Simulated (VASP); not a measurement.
A run of VASP 6.6.1 is set up as follows.

INCAR

```
  PREC = Accurate
  ENCUT = 500
  EDIFF = 1E-6
  ISMEAR = -1
  SIGMA = 0.08
  LREAL = False
  LASPH = True
  NELM = 120
  ALGO = Normal
  ISIF = 2
  LWAVE = False
  LCHARG = False
  GGA = PE
  NBANDS = 10
  GGA_COMPAT = False
```

The input KPOINTS:

```
regular mesh
0
Gamma
  15 15 15
```

Contents of POSCAR:

```
Br
1.0
   -1.8152926298      1.8152926298      1.8152926298
    1.8152926298     -1.8152926298      1.8152926298
    1.8152926298      1.8152926298     -1.8152926298
Br
1
Direct
    0.0000000000      0.0000000000      0.0000000000
```

Potentials or basis: VASP PAW PBE potentials, release 64 (Br).

The run is started by

```bash
$ cat potpaw_PBE.64/Br/POTCAR > POTCAR
$ mpirun -np 1 vasp_std > vasp.out
```

**Question.** Predict the band gap on the k mesh.

**Answer.** Zero (an odd number of electrons rules out a gap without spin polarisation).

**Question.** What does it give for the pressure?

**Answer.** 4.3 GPa.

Caveat: the cell stands under pressure; an odd number of electrons without spin polarisation forces a metal; a magnetic or distorted state may lie lower.

Run time: the PBE single point behind this took 17 s of wall time on one MPI rank of Intel Xeon (Emerald Rapids). The host was shared with other jobs, which can slow a run.
